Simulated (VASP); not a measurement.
# Y (P6_3/mmc) in VASP: a series of runs

Runs on Y. Level: PBE. Tasks: single point.

All numbers are computed with VASP 6.6.1; they aren't measurements. Logs are shortened: lines on timing, memory, paths and dates and some standing lists are left out, and cuts for length are marked.

### Step 1. The cell of the first run

The structure is hexagonal, space group P6_3/mmc (No. 194). Conventional cell: a = 3.658 Å, b = 3.658 Å, c = 5.673 Å, α = 90.00°, β = 90.00°, γ = 120.00°. Y (site symmetry -6m2) has 12 Y at 3.54 to 3.66 Å within 4.6 Å.

### Step 2. Single point, PBE

File INCAR:

```
ALGO = Normal ; EDIFF = 1E-7
ENCUT = 520 ; GGA = PE
ISIF = 2 ; ISMEAR = -1
LASPH = T ; LCHARG = F
LREAL = F ; LWAVE = F
NBANDS = 30 ; NELM = 100
PREC = Accurate ; SIGMA = 0.05
```

File KPOINTS:

```
k-points
0
Gamma
  10 7 6
```

File POSCAR:

```
Y
1.0
   -1.8290090914      3.1679366739      0.0000000000
    0.0000000000      0.0000000000      5.6733912590
    5.4870272744      3.1679366739      0.0000000000
Y
4
Direct
    0.5000000000      0.2500000000      0.1666666670
    0.0000000000      0.2500000000      0.6666666670
    0.0000000000      0.7500000000      0.3333333330
    0.5000000000      0.7500000000      0.8333333330
```

Potentials or basis: VASP PAW PBE potentials, release 64 (Y_sv).

Command:

```sh
$ cat potpaw_PBE.64/Y_sv/POTCAR > POTCAR
$ mpirun -np 1 vasp_std > vasp.out
```

OUTCAR:

```text
EDIFF = 1E-7
   ENCUT = 520
   GGA = PE
   ISIF = 2
   ISMEAR = -1
   LASPH = T
   LREAL = F
   NELM = 100
   PREC = Accurate

 ion  position               nearest neighbor table
   1  0.500  0.250  0.167-   3 3.54   3 3.54   3 3.54   3 3.54   4 3.54   4 3.54   2 3.66   2 3.66
                             2 3.66   2 3.66
   2  0.000  0.250  0.667-   4 3.54   4 3.54   4 3.54   4 3.54   3 3.54   3 3.54   1 3.66   1 3.66
                             1 3.66   1 3.66
   3  0.000  0.750  0.333-   1 3.54   1 3.54   1 3.54   1 3.54   2 3.54   2 3.54   4 3.66   4 3.66
                             4 3.66   4 3.66
   4  0.500  0.750  0.833-   2 3.54   2 3.54   2 3.54   2 3.54   1 3.54   1 3.54   3 3.66   3 3.66
                             3 3.66   3 3.66

  LATTYP: Found a simple orthorhombic cell.
 ALAT       =     3.6580181829
 B/A-ratio  =     1.5509467081
 C/A-ratio  =     1.7320508076

  Lattice vectors:

 A1 = (  -1.8290090914,   3.1679366739,   0.0000000000)
 A2 = (   0.0000000000,   0.0000000000,   5.6733912590)
 A3 = (   5.4870272744,   3.1679366739,   0.0000000000)

Analysis of symmetry for initial positions (statically):
=====================================================================
 Subroutine PRICEL returns following result:

  LATTYP: Found a hexagonal cell.
 ALAT       =     3.6580181829
 C/A-ratio  =     1.5509467081

  Lattice vectors:

 A1 = (   1.8290090915,   3.1679366739,   0.0000000000)
 A2 = (  -3.6580181829,   0.0000000000,   0.0000000000)
 A3 = (   0.0000000000,   0.0000000000,   5.6733912590)

   2 primitive cells build up your supercell.

 Routine SETGRP: Setting up the symmetry group for a
 simple orthorhombic supercell.

 Subroutine GETGRP returns: Found  8 space group operations
 (whereof  4 operations were pure point group operations)
 out of a pool of  8 trial point group operations.

The static configuration has the point symmetry C_2h.
 The point group associated with its full space group is D_2h.

Analysis of symmetry for dynamics (positions and initial velocities):
=====================================================================
 Subroutine PRICEL returns following result:

  LATTYP: Found a hexagonal cell.
 ALAT       =     3.6580181829
 C/A-ratio  =     1.5509467081

  Lattice vectors:

 A1 = (   1.8290090915,   3.1679366739,   0.0000000000)
 A2 = (  -3.6580181829,   0.0000000000,   0.0000000000)
 A3 = (   0.0000000000,   0.0000000000,   5.6733912590)

   2 primitive cells build up your supercell.

 Routine SETGRP: Setting up the symmetry group for a
 simple orthorhombic supercell.

 Subroutine GETGRP returns: Found  8 space group operations
 (whereof  4 operations were pure point group operations)
 out of a pool of  8 trial point group operations.

The dynamic configuration has the point symmetry C_2h.
 The point group associated with its full space group is D_2h.

 Subroutine INISYM returns: Found  8 space group operations
 (whereof  4 operations are pure point group operations),
 and found     2 'primitive' translations

----------------------------------------------------------------------------------------

                                     Primitive cell

  volume of cell :      65.7454

  direct lattice vectors                    reciprocal lattice vectors
     1.829009092  3.167936674  0.000000000     0.000000000  0.315662876  0.000000000
    -3.658018183  0.000000000  0.000000000    -0.273372069  0.157831438  0.000000000
     0.000000000  0.000000000  5.673391259     0.000000000  0.000000000  0.176261420

  length of vectors
     3.658018183  3.658018183  5.673391259     0.315662876  0.315662876  0.176261420

  position of ions in fractional coordinates (direct lattice)
     0.666666667  0.333333333  0.250000000
     0.333333333  0.666666667  0.750000000

  ion indices of the primitive-cell ions
   primitive index   ion index
                 1           1
                 2           4

----------------------------------------------------------------------------------------

 KPOINTS: k-points

Automatic generation of k-mesh.
 Grid dimensions read from file:
 generate k-points for:   10    7    6

 Generating k-lattice:

  Cartesian coordinates                     Fractional coordinates (reciprocal lattice)
    -0.013668603  0.023674716  0.000000000     0.100000000  0.000000000  0.000000000
     0.000000000  0.000000000  0.025180203     0.000000000  0.142857143  0.000000000
     0.022781006  0.013152620  0.000000000     0.000000000  0.000000000  0.166666667

  Length of vectors
     0.027337207  0.025180203  0.026305240

  Shift w.r.t. Gamma in fractional coordinates (k-lattice)
     0.000000000  0.000000000  0.000000000

 Subroutine IBZKPT returns following result:
 ===========================================

 Found     96 irreducible k-points:

 Following reciprocal coordinates:
            Coordinates               Weight
  0.000000  0.000000  0.000000      1.000000
  0.100000  0.000000  0.000000      2.000000
  0.200000  0.000000  0.000000      2.000000
  0.300000  0.000000  0.000000      2.000000
  0.400000  0.000000  0.000000      2.000000
  0.500000  0.000000 -0.000000      1.000000
[... 16 lines left out ...]
  0.400000  0.428571  0.000000      4.000000
  0.500000  0.428571 -0.000000      2.000000
 [... further k-points ...]
   k-points           NKPTS =     96   k-points in BZ     NKDIM =     96   number of bands    NBANDS=     30
   number of dos      NEDOS =    301   number of ions     NIONS =      4
   total plane-waves  NPLWV =  56448
   dimension x,y,z NGX =    28 NGY =   42 NGZ =   48
   dimension x,y,z NGXF=    56 NGYF=   84 NGZF=   96
   ions per type =               4
   NGX,Y,Z   is equivalent  to a cutoff of  12.73, 12.31, 12.59 a.u.
   NGXF,Y,Z  is equivalent  to a cutoff of  25.45, 24.61, 25.19 a.u.
 SYSTEM =  unknown system
   PREC   = accura    normal or accurate (medium, high low for compatibility)
   ISTART =      0    job   : 0-new  1-cont  2-samecut
   ICHARG =      2    charge: 1-file 2-atom 10-const
   ISPIN  =      1    spin polarized calculation?
   LNONCOLLINEAR =      F non collinear calculations
   LSORBIT =      F    spin-orbit coupling
   LASPH  =      T    aspherical Exc in radial PAW
   ENCUT  =  520.0 eV  38.22 Ry    6.18 a.u.   6.80 10.55 11.78*2*pi/ulx,y,z
   NELM   =    100;   NELMIN=  2; NELMDL= -5     # of ELM steps
   EDIFF  = 0.1E-06   stopping-criterion for ELM
   LREAL  =      F    real-space projection
   EDIFFG = 0.1E-05   stopping-criterion for IOM
   NSW    =      0    number of steps for IOM
   IBRION =     -1    ionic relax: 0-MD 1-quasi-New 2-CG
   NFREE  =      0    steps in history (QN), initial steepest desc. (CG)
   ISIF   =      2    stress and relaxation
   ISYM   =      2    0-nonsym 1-usesym 2-fastsym
   POTIM  = 0.5000    time-step for ionic-motion
   TEBEG  =    0.0;   TEEND  =   0.0 temperature during run
   PSTRESS=    0.0 pullay stress
   NELECT =      44.0000    total number of electrons
   NUPDOWN=      -1.0000    fix difference up-down
   EMIN   =  10.00;   EMAX   =-10.00  energy-range for DOS
   EFERMI =   0.00;   METHOD = LEGACY
   ISMEAR =    -1;   SIGMA  =   0.05  broadening in eV -4-tet -1-fermi 0-gaus
   EFERMI_NEDOS =   21; number of points for ismear=-14 and -15
   IALGO  =     38    algorithm
   IMIX   =      4    mixing-type and parameters
     AMIX     =   0.40;   BMIX     =  1.00
     AMIX_MAG =   1.60;   BMIX_MAG =  1.00
  volume/ion in A,a.u.               =      32.87       221.84
  Fermi-wavevector in a.u.,A,eV,Ry     =   1.136564  2.147795 17.575714  1.291779
  Thomas-Fermi vector in A             =   2.273269
   LORBIT       =      0    0 simple, 1 ext, 2 COOP (PROOUT), +10 PAW based schemes
   GGA     = PE    functional components
   LHFCALC =     F    Hartree Fock is set to
   AEXX    =    0.0000 exact exchange contribution
   IVDW    =     0    specifies the selected vdW correction
   LEPSILON=     F    determine dielectric tensor
   LRPA    =     F    only Hartree local field effects (RPA)
 non-spin polarized calculation
  energy-cutoff  :      520.00
  volume of cell :      131.49
 maximum number of plane-waves:      3564
 NGX is ok and might be reduce to    28

 number of electron      44.0000001 magnetization

 Free energy of the ion-electron system (eV)
  ---------------------------------------------------
  ext. energy  EPLUGINS =         0.00000000
  ---------------------------------------------------
  free energy    TOTEN  =       -25.76335452 eV

  energy without entropy =      -25.69667059  energy(sigma->0) =      -25.73001255

 E-fermi :   2.9940     XC(G=0):  -9.4237

 val. band max:        2.9936626026   @ k =   0.5000   0.4286  -0.0000
 cond. band min:       2.9971735994   @ k =   0.5000   0.4286   0.3333
 fundamental gap:      0.0035109969
 Fermi energy:         2.9939716999

 k-point     1 :       0.0000    0.0000    0.0000
  band No.  band energies     occupation
      1     -39.6995      2.00000
      2     -39.6408      2.00000
      3     -39.6233      2.00000
      4     -39.6158      2.00000
      5     -19.9800      2.00000
      6     -19.8663      2.00000
[... 22 lines left out ...]
     29       5.1222      0.00000
     30       5.3509      0.00000

 k-point     2 :       0.1000    0.0000    0.0000
  band No.  band energies     occupation
      1     -39.6959      2.00000
      2     -39.6388      2.00000
      3     -39.6221      2.00000
      4     -39.6163      2.00000
      5     -19.9667      2.00000
      6     -19.8566      2.00000
[... 22 lines left out ...]
     29       5.1843      0.00000
     30       5.3739      0.00000

 k-point     3 :       0.2000    0.0000    0.0000
  band No.  band energies     occupation
      1     -39.6858      2.00000
      2     -39.6335      2.00000
      3     -39.6193      2.00000
      4     -39.6180      2.00000
      5     -19.9288      2.00000
      6     -19.8309      2.00000
[... 22 lines left out ...]
     29       5.2260      0.00000
     30       5.3310      0.00000

 k-point     4 :       0.3000    0.0000    0.0000
  band No.  band energies     occupation
      1     -39.6714      2.00000
      2     -39.6265      2.00000
      3     -39.6221      2.00000
      4     -39.6162      2.00000
      5     -19.8714      2.00000
      6     -19.8069      2.00000
[... 22 lines left out ...]
     29       5.1211      0.00000
     30       5.3513      0.00000

 k-point     5 :       0.4000    0.0000    0.0000
  band No.  band energies     occupation
      1     -39.6555      2.00000
      2     -39.6296      2.00000
      3     -39.6200      2.00000
      4     -39.6145      2.00000
      5     -19.8072      2.00000
      6     -19.8023      2.00000
[... 22 lines left out ...]
     29       4.8247      0.00000
     30       5.2813      0.00000
[... 526 lines left out ...]
     29       4.9708      0.00000
     30       5.1235      0.00000

 k-point    22 :       0.3000    0.4286    0.0000
  band No.  band energies     occupation
      1     -39.6500      2.00000
      2     -39.6377      2.00000
      3     -39.6248      2.00000
      4     -39.6238      2.00000
      5     -19.8550      2.00000
      6     -19.8500      2.00000
[... 22 lines left out ...]
     29       5.2286      0.00000
     30       5.4985      0.00000

 k-point    23 :       0.4000    0.4286    0.0000
  band No.  band energies     occupation
      1     -39.6396      2.00000
      2     -39.6305      2.00000
      3     -39.6258      2.00000
      4     -39.6237      2.00000
      5     -19.8592      2.00000
      6     -19.8527      2.00000
[... 22 lines left out ...]
     29       5.2237      0.00000
     30       5.5091      0.00000

 k-point    24 :       0.5000    0.4286   -0.0000
  band No.  band energies     occupation
      1     -39.6311      2.00000
      2     -39.6311      2.00000
      3     -39.6255      2.00000
      4     -39.6255      2.00000
      5     -19.8666      2.00000
      6     -19.8666      2.00000
[... 22 lines left out ...]
     29       5.2830      0.00000
     30       5.2830      0.00000

 [... further k-points ...]
[... 5 lines left out ...]
  --------------------------------------------------------------------------------------
  -------------------------------------------------------------------------------------
  Total       -0.0971509     -0.0951119      0.0290833     -0.0017659      0.0000000      0.0000000
  in kB       -1.1837569     -1.1589115      0.3543716     -0.0215167      0.0000000      0.0000000
  external PRESSURE =      -0.6627656 kB  Pullay stress =       0.0000000 kB

 VOLUME and BASIS-vectors are now :
 -----------------------------------------------------------------------------
  energy-cutoff  :      520.00
  volume of cell :      131.49
      direct lattice vectors                 reciprocal lattice vectors
    -1.829009091  3.167936674  0.000000000    -0.136686035  0.236747157  0.000000000
     0.000000000  0.000000000  5.673391259     0.000000000  0.000000000  0.176261420
     5.487027274  3.167936674  0.000000000     0.136686035  0.078915719  0.000000000

 POSITION                                       TOTAL-FORCE (eV/Angst)
 -----------------------------------------------------------------------------------
      0.00000      2.11196      1.41835         0.000077      0.000044      0.000000
      3.65802      2.11196      1.41835         0.000077      0.000044      0.000000
      1.82901      1.05598      4.25504        -0.000077     -0.000044     -0.000000
      3.65802      4.22392      4.25504        -0.000077     -0.000044      0.000000
 -----------------------------------------------------------------------------------
    total drift:                                0.000000      0.000000      0.000000

  FREE ENERGIE OF THE ION-ELECTRON SYSTEM (eV)
  ---------------------------------------------------
  free  energy   TOTEN  =       -25.7633545186 eV

  energy  without entropy=      -25.6966705908  energy(sigma->0) =      -25.73001255
```

Run time: 2.8 min. Hardware: 1 thread of AMD EPYC 9R45 (Zen 5), shared host; peak memory 0.4 GiB.

Results:

```yaml
Free_energy: -25.7634 eV
Pressure: -0.1 GPa
Band_gap_on_the_k_mesh: zero (bands 22 and 23 overlap by 0.68 eV)
```

Stress tensor (GPa, compression positive):
```
-0.12  0.00  0.00
 0.00 -0.12  0.00
 0.00  0.00  0.04
```

### Step 3. Single point, PBE

File INCAR:

```
SYSTEM = Y
ALGO = Normal ; EDIFF = 1E-6
ENCUT = 520 ; GGA = PE
ISIF = 2 ; ISMEAR = -1
LASPH = .TRUE. ; LCHARG = .FALSE.
LREAL = .FALSE. ; LWAVE = .FALSE.
NBANDS = 30 ; NELM = 100
PREC = Accurate ; SIGMA = 0.05
```

File KPOINTS:

```
k-points
0
G
  10 7 6
  0 0 0
```

POSCAR is that of step 2.

Potentials or basis: VASP PAW PBE potentials, release 64 (Y_sv).

Command:

```sh
$ cat potpaw_PBE.64/Y_sv/POTCAR > POTCAR
$ mpirun -np 1 vasp_std > vasp.out
```

It took 2.5 min on 1 thread of AMD EPYC 9R45 (Zen 5), shared host; peak memory 0.4 GiB.

Results (log left out):

```
Free energy            : -25.7634 eV
Pressure               : -0.1 GPa
Band gap on the k mesh : zero (bands 22 and 23 overlap by 0.68 eV)
```

Stress tensor (GPa, compression positive):
```
-0.12  0.00  0.00
 0.00 -0.12  0.00
 0.00  0.00  0.03
```

Levels at points of the mesh, in eV from the Fermi level:
| k point | band 19 | band 20 | band 21 | band 22 | band 23 | band 24 | band 25 | band 26 |
| --- | --- | --- | --- | --- | --- | --- | --- | --- |
| (0.00, 0.00, 0.00) | -1.68 | -1.18 | -0.79 | -0.14 | 0.96 | 1.42 | 1.44 | 1.73 |
| (0.50, 0.00, 0.00) | -0.63 | -0.63 | -0.43 | -0.43 | -0.39 | -0.39 | 1.06 | 1.06 |
| (0.00, 0.00, 0.50) | -0.94 | -0.94 | -0.04 | -0.04 | 0.36 | 0.36 | 1.55 | 1.55 |
| (0.50, 0.00, 0.50) | -1.18 | -1.18 | -0.79 | -0.79 | -0.14 | -0.14 | 1.42 | 1.42 |
